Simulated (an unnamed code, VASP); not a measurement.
**Te in VASP and in the unnamed code**

Contents of INCAR:

```
SYSTEM = Te
PREC = Accurate
ENCUT = 500
EDIFF = 1E-6
ISMEAR = 0
SIGMA = 0.1
LREAL = .FALSE.
LASPH = .TRUE.
NELM = 120
ALGO = Normal
ISIF = 2
LWAVE = .FALSE.
LCHARG = .FALSE.
GGA = PE
NBANDS = 62
ISYM = 0
GGA_COMPAT = .FALSE.
```

KPOINTS

```
Automatic mesh
0
G
  3 3 3
  0 0 0
```

The input POSCAR:

```
Te
1.0
    0.0000000000      5.3252579720      6.7638148155
   -4.6118086854     -2.6626289859      6.7638148156
    4.6118086854     -2.6626289859      6.7638148156
Te
16
Direct
    0.1250000000      0.1250000000      0.1250000000
    0.1250000000      0.6250000000      0.1250000000
    0.1250000000      0.1250000000      0.6250000000
    0.6250000000      0.1250000000      0.1250000000
    0.3750000000      0.3750000000      0.3750000000
    0.1250000000      0.6250000000      0.6250000000
    0.6250000000      0.6250000000      0.1250000000
    0.3750000000      0.8750000000      0.3750000000
    0.6250000000      0.1250000000      0.6250000000
    0.3750000000      0.3750000000      0.8750000000
    0.8750000000      0.3750000000      0.3750000000
    0.6250000000      0.6250000000      0.6250000000
    0.3750000000      0.8750000000      0.8750000000
    0.8750000000      0.8750000000      0.3750000000
    0.8750000000      0.3750000000      0.8750000000
    0.8750000000      0.8750000000      0.8750000000
```

Input for the unnamed code:

```yaml
crystal:
  lattice:
    - [0.0, 5.325257972, 6.7638148155]
    - [-4.6118086854, -2.6626289859, 6.7638148156]
    - [4.6118086854, -2.6626289859, 6.7638148156]
  atoms:
    - { symbol: Te, position: [0.125, 0.125, 0.125] }
    - { symbol: Te, position: [0.125, 0.625, 0.125] }
    - { symbol: Te, position: [0.125, 0.125, 0.625] }
    - { symbol: Te, position: [0.625, 0.125, 0.125] }
    - { symbol: Te, position: [0.375, 0.375, 0.375] }
    - { symbol: Te, position: [0.125, 0.625, 0.625] }
    - { symbol: Te, position: [0.625, 0.625, 0.125] }
    - { symbol: Te, position: [0.375, 0.875, 0.375] }
    - { symbol: Te, position: [0.625, 0.125, 0.625] }
    - { symbol: Te, position: [0.375, 0.375, 0.875] }
    - { symbol: Te, position: [0.875, 0.375, 0.375] }
    - { symbol: Te, position: [0.625, 0.625, 0.625] }
    - { symbol: Te, position: [0.375, 0.875, 0.875] }
    - { symbol: Te, position: [0.875, 0.875, 0.375] }
    - { symbol: Te, position: [0.875, 0.375, 0.875] }
    - { symbol: Te, position: [0.875, 0.875, 0.875] }
  symmetry: { detect: false }
basis:
  ecutwfc: 420
kpoints:
  mp_grid: { grid: [3, 3, 3], shift: [0.0, 0.0, 0.0] }
hamiltonian:
  xc: pbe
scf:
  occupations: { method: gaussian, width: 0.1 }
output:
  forces: true
  stress: true
  eigenvalues: true
```

Alike in both runs: task single point; functional PBE; k mesh 3 × 3 × 3; occupations gaussian, width 0.1 eV; no spin polarisation.

```csv
,VASP,unnamed code
version,VASP 6.6.1,unnamed code
potentials or method,"VASP PAW PBE potentials, release 64 (Te)","scalar-relativistic, plane waves, PAW"
plane-wave cutoff (eV),500,420
valence electrons in the cell,96,256
```

|  | VASP | unnamed code | unnamed code less VASP |
| --- | --- | --- | --- |
| gap on the k mesh at the Fermi level (eV) | none | none | - |
| pressure (GPa) | 2.5 | 2.5 | +0.04 |
| traceless stress, the component that is largest in VASP (GPa) | 0.63 | 0.64 | +0.005 |

A gap of «none» marks a metal or a gap that the smearing closes. VASP's potentials hold 96 valence electrons a cell and the unnamed code's 256, so a difference there can come from the potentials and not from the codes.

Neither program's run includes spin-orbit coupling.

How long it took:

- unnamed code: 18 s of wall time on 4 threads (processor not recorded), started by `dft run input.yaml --threads 4 --pin off --max-ram 5120MiB --backend cpu --events-out ev --progress --plain --runs-dir out`.

Each time is that of a single run on a host shared with other jobs, which can slow it. A run may also have computed things that aren't shown. The unnamed code was a development build. These times show the scale of the cost.
